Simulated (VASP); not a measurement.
# Al3GaN4 (P1) in VASP: a series of runs

Al3GaN4 is run at these levels: PBEsol, HSE06; tasks: single point, relaxation of volume and atoms at fixed shape.

All numbers are computed with VASP 6.6.1; they aren't measurements. Logs are shortened: lines on timing, memory, paths and dates and some standing lists are left out, and cuts for length are marked.

## 1. The cell of the first run

The typed cell holds 64 atoms: a = 8.814 Å, b = 8.814 Å, c = 8.814 Å, α = 90.00°, β = 90.00°, γ = 90.00°.

## 2. Single point, PBEsol

INCAR reads:

```
PREC = Accurate
ENCUT = 700
EDIFF = 1E-6
ISMEAR = -1
SIGMA = 0.05
LREAL = Auto
LASPH = True
NELM = 120
ALGO = Normal
ISIF = 2
LWAVE = False
LCHARG = False
GGA = PS
NBANDS = 206
ISYM = -1
GGA_COMPAT = False
```

KPOINTS reads:

```
explicit points
1
Reciprocal
  0.25000000   0.25000000   0.25000000 1
```

POSCAR reads:

```
Al3GaN4
1.0
    8.8142012371      0.0000000000      0.0000000000
    0.0000000000      8.8142012371      0.0000000000
    0.0000000000      0.0000000000      8.8142012371
Al Ga N
24 8 32
Direct
    0.9977670000      0.9997960000      0.9983380000
    0.9967260000      0.9998610000      0.5013310000
    0.9991660000      0.4999130000      0.9982480000
    0.9977330000      0.4998620000      0.5015010000
    0.5016990000      0.9998770000      0.9996470000
    0.5029100000      0.9999380000      0.5001610000
    0.2497350000      0.2508000000      0.9988550000
    0.2496350000      0.7493210000      0.9990780000
    0.7497660000      0.2490590000      0.9990660000
    0.7497570000      0.2492980000      0.5007630000
    0.7498350000      0.7504810000      0.9989010000
    0.7498210000      0.7507100000      0.5006660000
    0.2497390000      0.4998190000      0.2483450000
    0.2483470000      0.5000030000      0.7514420000
    0.7484470000      0.9998670000      0.2495730000
    0.7498200000      0.9998660000      0.7501090000
    0.7498510000      0.4998670000      0.2494970000
    0.7511370000      0.4999270000      0.7502600000
    0.9978590000      0.2505720000      0.7509150000
    0.9978850000      0.7494050000      0.7506680000
    0.5015830000      0.2494500000      0.2487120000
    0.5017170000      0.2491770000      0.7506960000
    0.5015380000      0.7507180000      0.2490610000
    0.5015240000      0.7504880000      0.7511460000
    0.5004790000      0.5001790000      0.9998570000
    0.5021110000      0.5002110000      0.5003330000
    0.2499870000      0.2508360000      0.5009970000
    0.2500070000      0.7492390000      0.5011420000
    0.2514470000      0.0001650000      0.2482290000
    0.2498760000      0.0001550000      0.7519980000
    0.9980110000      0.2506400000      0.2491460000
    0.9981420000      0.7491560000      0.2488950000
    0.1241420000      0.1249390000      0.1184000000
    0.1185010000      0.1249800000      0.6256440000
    0.1272680000      0.6218530000      0.1213400000
    0.1211670000      0.6220740000      0.6285890000
    0.6256360000      0.1251490000      0.1245380000
    0.6256700000      0.1251880000      0.6257720000
    0.6287990000      0.6283250000      0.1276910000
    0.6289040000      0.6284550000      0.6290540000
    0.3725410000      0.3716780000      0.1278630000
    0.3759060000      0.3758610000      0.6321320000
    0.3786300000      0.8715430000      0.1207820000
    0.3814380000      0.8757310000      0.6256030000
    0.8711880000      0.3784210000      0.1208120000
    0.8742840000      0.3746280000      0.6253960000
    0.8712480000      0.8783940000      0.1219040000
    0.8744880000      0.8748210000      0.6260340000
    0.3815300000      0.1253620000      0.3756930000
    0.3788730000      0.1284280000      0.8788570000
    0.3755960000      0.6249290000      0.3687850000
    0.3725300000      0.6280480000      0.8716140000
    0.8713210000      0.1220430000      0.3775390000
    0.8743440000      0.1251110000      0.8746780000
    0.8711820000      0.6220220000      0.3784150000
    0.8743710000      0.6251710000      0.8755070000
    0.1242840000      0.3814920000      0.3752460000
    0.1243490000      0.3746940000      0.8750010000
    0.1217470000      0.8783690000      0.3777170000
    0.1212160000      0.8715880000      0.8781260000
    0.6286520000      0.3716340000      0.3720120000
    0.6285310000      0.3726290000      0.8721430000
    0.6255470000      0.8747900000      0.3752170000
    0.6257310000      0.8756130000      0.8750910000
```

Potentials or basis: VASP PAW PBE potentials, release 64 (Al, Ga_d, N).

Started as:

```bash
cat potpaw_PBE.64/Al/POTCAR potpaw_PBE.64/Ga_d/POTCAR potpaw_PBE.64/N/POTCAR > POTCAR
mpirun -np 1 vasp_std > vasp.out
```

OUTCAR:

```text
PREC = Accurate
   ENCUT = 700
   EDIFF = 1E-6
   ISMEAR = -1
   LREAL = Auto
   LASPH = True
   NELM = 120
   ISIF = 2
   GGA = PS
   ISYM = -1

 ion  position               nearest neighbor table
   1  0.998  1.000  0.998-  47 1.89  33 1.89  60 1.89  54 1.90  16 3.09  11 3.10   9 3.10  20 3.10
                            19 3.11  30 3.11  15 3.12  32 3.12  31 3.13   8 3.13   7 3.13  29 3.14
   2  0.997  1.000  0.501-  59 1.88  34 1.89  53 1.89  48 1.89  16 3.09  12 3.09  10 3.09  20 3.12
                            15 3.12  19 3.12  31 3.13  32 3.14  30 3.14  28 3.14  27 3.14
   3  0.999  0.500  0.998-  45 1.89  56 1.90  35 1.90  58 1.90  14 3.09  18 3.09  19 3.10  20 3.10
                             7 3.11   8 3.12  32 3.12  11 3.12  31 3.12   9 3.12  17 3.12  13 3.12
   4  0.998  0.500  0.502-  57 1.89  55 1.89  46 1.90  36 1.90  18 3.09  10 3.11  19 3.11  20 3.11
                            12 3.11  17 3.12  14 3.12  27 3.12  31 3.13  28 3.13  32 3.13  13 3.15
   5  0.502  1.000  1.000-  50 1.89  43 1.90  64 1.90  37 1.90  15 3.10   9 3.10  11 3.10  16 3.10
                            24 3.10  22 3.11  23 3.11  21 3.11  29 3.11  30 3.11   8 3.13   7 3.13
   6  0.503  1.000  0.500-  44 1.89  49 1.89  63 1.90  38 1.90  12 3.09  15 3.09  10 3.09  16 3.10
                            22 3.11  23 3.12  24 3.12  21 3.12  29 3.14  28 3.14  27 3.14
   7  0.250  0.251  0.999-  33 1.89  50 1.89  41 1.90  58 1.90  14 3.10  30 3.10  13 3.11   3 3.11
                            19 3.12  29 3.12  25 3.12  22 3.12  21 3.13  31 3.13   5 3.13   1 3.13
   8  0.250  0.749  0.999-  52 1.89  60 1.89  35 1.89  43 1.90  14 3.10  30 3.10  13 3.11  24 3.12
                             3 3.12  25 3.12  29 3.12  20 3.12  32 3.12  23 3.13   1 3.13   5 3.13
   9  0.750  0.249  0.999-  62 1.89  45 1.90  54 1.90  37 1.90  19 3.09  22 3.09   5 3.10   1 3.10
[... 27 lines left out ...]
  23  0.502  0.751  0.249-  39 1.89  51 1.89  43 1.89  63 1.90  15 3.09  11 3.11   5 3.11  17 3.11
                            29 3.11  25 3.11  12 3.12   6 3.12  26 3.13   8 3.13  13 3.13  28 3.14
  24  0.502  0.750  0.751-  44 1.89  40 1.89  52 1.89  64 1.90  11 3.09  16 3.10   5 3.10  12 3.11
                            25 3.11   8 3.12  18 3.12   6 3.12  26 3.12  30 3.12  28 3.13  14 3.14
  25  0.500  0.500  1.000-  62 1.95  52 1.95  39 1.96  41 1.96  17 3.11  24 3.11  13 3.11  21 3.11
                            11 3.11  23 3.11   8 3.12   7 3.12  22 3.12  18 3.12   9 3.12  14 3.12
  26  0.502  0.500  0.500-  42 1.95  51 1.95  61 1.95  40 1.95  12 3.11  10 3.11  17 3.11  18 3.11
                            24 3.12  22 3.13  23 3.13  21 3.13
  27  0.250  0.251  0.501-  34 1.94  42 1.94  57 1.94  49 1.95  14 3.11   4 3.12  22 3.13  13 3.13
                            19 3.13   6 3.14  21 3.14   2 3.14
  28  0.250  0.749  0.501-  59 1.94  51 1.95  44 1.95  36 1.95  14 3.11  24 3.13  20 3.13   4 3.13
                            13 3.13   6 3.14  23 3.14   2 3.14
  29  0.251  0.000  0.248-  59 1.94  33 1.94  49 1.95  43 1.95   5 3.11  21 3.11  23 3.11   8 3.12
                             7 3.12   6 3.14   1 3.14
  30  0.250  0.000  0.752-  44 1.95  34 1.95  60 1.95  50 1.95   7 3.10   8 3.10   1 3.11   5 3.11
                            22 3.12  24 3.12  19 3.13  20 3.13   2 3.14
  31  0.998  0.251  0.249-  33 1.95  45 1.95  57 1.95  53 1.95  17 3.10   9 3.11  10 3.12   3 3.12
                            15 3.12  13 3.12   4 3.13   1 3.13   7 3.13   2 3.13
  32  0.998  0.749  0.249-  59 1.94  47 1.95  55 1.95  35 1.95  17 3.10  11 3.11   3 3.12  12 3.12
[... 235 lines left out ...]
  Fermi-wavevector in a.u.,A,eV,Ry     =   1.291234  2.440078 22.684794  1.667285
  Thomas-Fermi vector in A             =   2.423017
   LORBIT       =      0    0 simple, 1 ext, 2 COOP (PROOUT), +10 PAW based schemes
   GGA     = PS    functional components
   LHFCALC =     F    Hartree Fock is set to
   AEXX    =    0.0000 exact exchange contribution
   IVDW    =     0    specifies the selected vdW correction
   LEPSILON=     F    determine dielectric tensor
   LRPA    =     F    only Hartree local field effects (RPA)
 non-spin polarized calculation
  energy-cutoff  :      700.00
  volume of cell :      684.78
 maximum number of plane-waves:     28807
 NGX is ok and might be reduce to    80

 number of electron     335.9999979 magnetization

 Free energy of the ion-electron system (eV)
  ---------------------------------------------------
  ext. energy  EPLUGINS =         0.00000000
  ---------------------------------------------------
  free energy    TOTEN  =      -479.77648265 eV

  energy without entropy =     -479.77648265  energy(sigma->0) =     -479.77648265

 E-fermi :   6.8250     XC(G=0): -11.3281

 val. band max:        5.5825478118   @ k =   0.2500   0.2500   0.2500
 cond. band min:       9.6845454092   @ k =   0.2500   0.2500   0.2500
 fundamental gap:      4.1019975974
 Fermi energy:         6.8250181607

 k-point     1 :       0.2500    0.2500    0.2500
  band No.  band energies     occupation
      1      -9.3396      2.00000
      2      -8.8951      2.00000
      3      -8.8521      2.00000
      4      -8.8208      2.00000
      5      -8.6152      2.00000
      6      -8.5520      2.00000
[... 172 lines left out ...]
    179      11.2984      0.00000
    180      11.3399      0.00000
 [bands above 180 left out]

------------------------ aborting loop because EDIFF is reached ----------------------------------------

  FORCE on cell =-STRESS in cart. coord.  units (eV):
  Direction    XX          YY          ZZ          XY          YZ          ZX
  --------------------------------------------------------------------------------------
  -------------------------------------------------------------------------------------
  Total       -0.9097573     -0.6396543     -0.8171654     -1.6436773     -1.6327703     -1.5939095
  in kB       -2.1285665     -1.4966044     -1.9119287     -3.8457252     -3.8202061     -3.7292831
  external PRESSURE =      -1.8456999 kB  Pullay stress =       0.0000000 kB

 VOLUME and BASIS-vectors are now :
 -----------------------------------------------------------------------------
  energy-cutoff  :      700.00
  volume of cell :      684.78
      direct lattice vectors                 reciprocal lattice vectors
     8.814201237  0.000000000  0.000000000     0.113453275  0.000000000  0.000000000
     0.000000000  8.814201237  0.000000000     0.000000000  0.113453275  0.000000000
     0.000000000  0.000000000  8.814201237     0.000000000  0.000000000  0.113453275

 POSITION                                       TOTAL-FORCE (eV/Angst)
 -----------------------------------------------------------------------------------
      8.79452      8.81240      8.79955         0.008549      0.000956      0.002219
      8.78534      8.81298      4.41883         0.016454      0.013219     -0.005442
      8.80685      4.40633      8.79876         0.006027     -0.008620      0.002819
      8.79422      4.40588      4.42033         0.007330      0.002119      0.002079
      4.42208      8.81312      8.81109         0.003358      0.009517      0.012486
      4.43275      8.81365      4.40852         0.003042      0.018344      0.015499
[... 56 lines left out ...]
      5.51370      7.71058      3.30724        -0.002146     -0.011357     -0.011982
      5.51532      7.71783      7.71323        -0.005575     -0.005657     -0.003719
 -----------------------------------------------------------------------------------
    total drift:                               -0.008461     -0.012076      0.011475

  FREE ENERGIE OF THE ION-ELECTRON SYSTEM (eV)
  ---------------------------------------------------
  free  energy   TOTEN  =      -479.7764826506 eV

  energy  without entropy=     -479.7764826505  energy(sigma->0) =     -479.77648265
```

Wall time 8.7 min (1 thread of Intel Xeon 6975P-C (Granite Rapids), shared host); peak memory 1 GiB.

What came out:

* Free energy: -479.7765 eV
* Pressure: -0.2 GPa
* Largest force: 0.024 eV/Å
* Band gap on the k mesh: 4.10 eV

Forces on the atoms (eV/Å):
```
Al   0.009  0.001  0.002
Al   0.016  0.013 -0.005
Al   0.006 -0.009  0.003
Al   0.007  0.002  0.002
Al   0.003  0.010  0.012
Al   0.003  0.018  0.015
Al   0.004  0.011  0.010
Al   0.002 -0.003  0.009
Al   0.005  0.007  0.010
Al   0.009  0.014  0.007
Al   0.010 -0.004  0.007
Al   0.009  0.008  0.000
Al   0.002  0.000  0.011
Al  -0.001  0.005  0.003
Al   0.005  0.010  0.012
Al   0.012  0.013  0.002
Al   0.006 -0.001  0.012
Al   0.009  0.003 -0.002
Al   0.013  0.018  0.010
Al   0.010 -0.001 -0.001
Al   0.003  0.012  0.017
Al   0.002  0.012  0.011
Al   0.008  0.008  0.012
Al   0.008  0.003  0.002
Ga  -0.007 -0.005  0.005
Ga   0.000 -0.002  0.002
Ga   0.006  0.008  0.004
Ga   0.001 -0.001  0.010
Ga   0.003  0.003  0.006
Ga   0.003  0.004 -0.001
Ga   0.005  0.002  0.006
Ga   0.008 -0.001  0.008
N   -0.004 -0.001  0.004
N    0.003 -0.010  0.001
N   -0.010  0.009 -0.001
N   -0.002  0.006 -0.003
N   -0.001 -0.011 -0.016
N   -0.001 -0.016 -0.006
N   -0.010 -0.006 -0.019
N   -0.009 -0.011 -0.007
N    0.006  0.001 -0.016
N    0.000 -0.007 -0.014
N   -0.004  0.002 -0.005
N   -0.013 -0.009 -0.008
N   -0.001 -0.002 -0.005
N   -0.015 -0.005 -0.002
N   -0.007 -0.005 -0.005
N   -0.014 -0.008  0.002
N   -0.013 -0.010 -0.013
N   -0.008 -0.015 -0.015
N   -0.003 -0.002  0.002
N    0.005 -0.004  0.001
N   -0.005 -0.008 -0.008
N   -0.014 -0.009 -0.005
N   -0.004  0.002 -0.006
N   -0.013  0.002 -0.001
N   -0.004 -0.016 -0.007
N   -0.010 -0.005 -0.005
N   -0.004 -0.012 -0.012
N   -0.006  0.005 -0.007
N   -0.006  0.003 -0.005
N   -0.006 -0.001 -0.003
N   -0.002 -0.011 -0.012
N   -0.006 -0.006 -0.004
```

Stress tensor (GPa, compression positive):
```
-0.21 -0.38 -0.37
-0.38 -0.15 -0.38
-0.37 -0.38 -0.19
```

Caveat: the PAW data sets were made with another functional, which shifts forces and pressure a little; a shifted mesh leaves out Γ, where band edges can lie. A k mesh can miss the band edges.

(Part 1 of 3 ends here.)
